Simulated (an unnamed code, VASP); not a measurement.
# Two plane-wave programs on La

File INCAR:

```
PREC     = Accurate       # precision mode
ENCUT    = 520            # plane-wave cutoff, eV
EDIFF    = 1E-6           # SCF threshold, eV
ISMEAR   = -1             # smearing method
SIGMA    = 0.05           # smearing width, eV
LREAL    = False          # projectors in reciprocal space
LASPH    = True           # aspherical terms in the spheres
NELM     = 150            # most SCF steps
ALGO     = Normal         # electronic algorithm
ISIF     = 2              # what is computed and relaxed
LWAVE    = False          # write WAVECAR
LCHARG   = True           # write CHGCAR
ISPIN    = 2              # spin polarisation
MAGMOM   = 0.344          # initial moments
LORBIT   = 11             # projections on sites
LMAXMIX  = 6              # l up to which the mixer works
GGA      = PE             # functional
LELF     = True           # ELF
LVHAR    = True         
NBANDS   = 16             # bands
```

Contents of KPOINTS:

```
regular mesh
0
Gamma
  17 17 17
```

Contents of POSCAR:

```
La
1.0
   -2.1162943022      2.1162943022      2.1162943022
    2.1162943022     -2.1162943022      2.1162943022
    2.1162943022      2.1162943022     -2.1162943022
La
1
Direct
    0.0000000000      0.0000000000      0.0000000000
```

Input for the unnamed code:

```yaml
crystal:
  lattice:
    - [-2.1162943022, 2.1162943022, 2.1162943022]
    - [2.1162943022, -2.1162943022, 2.1162943022]
    - [2.1162943022, 2.1162943022, -2.1162943022]
  atoms:
    - { symbol: La, position: [0.0, 0.0, 0.0], spin: 0.344 }
hamiltonian:
  xc: pbe
  pseudopotentials:
    kind: paw
    paw:
      La: "pseudopotentials/La.paw"
basis:
  ecutwfc: 420
  fft_grid_basis: typed
kpoints:
  mp_grid: { grid: [17, 17, 17], shift: [0, 0, 0] }
magnetization:
  spin_polarized: true
scf:
  occupations: { method: fermi_dirac, width: 0.05 }
output:
  write_density: true
  write_potential: true
  elf: true
  volumetric_format: npy
```

Alike in both runs: task single point; functional PBE; k mesh 17 × 17 × 17; occupations fermi-dirac, width 0.05 eV; collinear spin.

```csv
,VASP,unnamed code
version,VASP 6.6.1,unnamed code
potentials or method,"VASP PAW PBE potentials, release 64 (La)","plane waves (420 eV) with PAW, scalar-relativistic"
plane-wave cutoff (eV),520,420
valence electrons in the cell,11,11
```

```tsv
	VASP	unnamed code	unnamed code less VASP
net moment per atom (μB)	0.45	0.46	+0.006
size of the moment on the site where the two differ most (μB)	0.21	0.28	+0.071
```

Site moments also hang on the region over which each program counts them. With one functional, cell and mesh, what is left measures potentials, basis and numerics.

Neither program's run includes spin-orbit coupling.
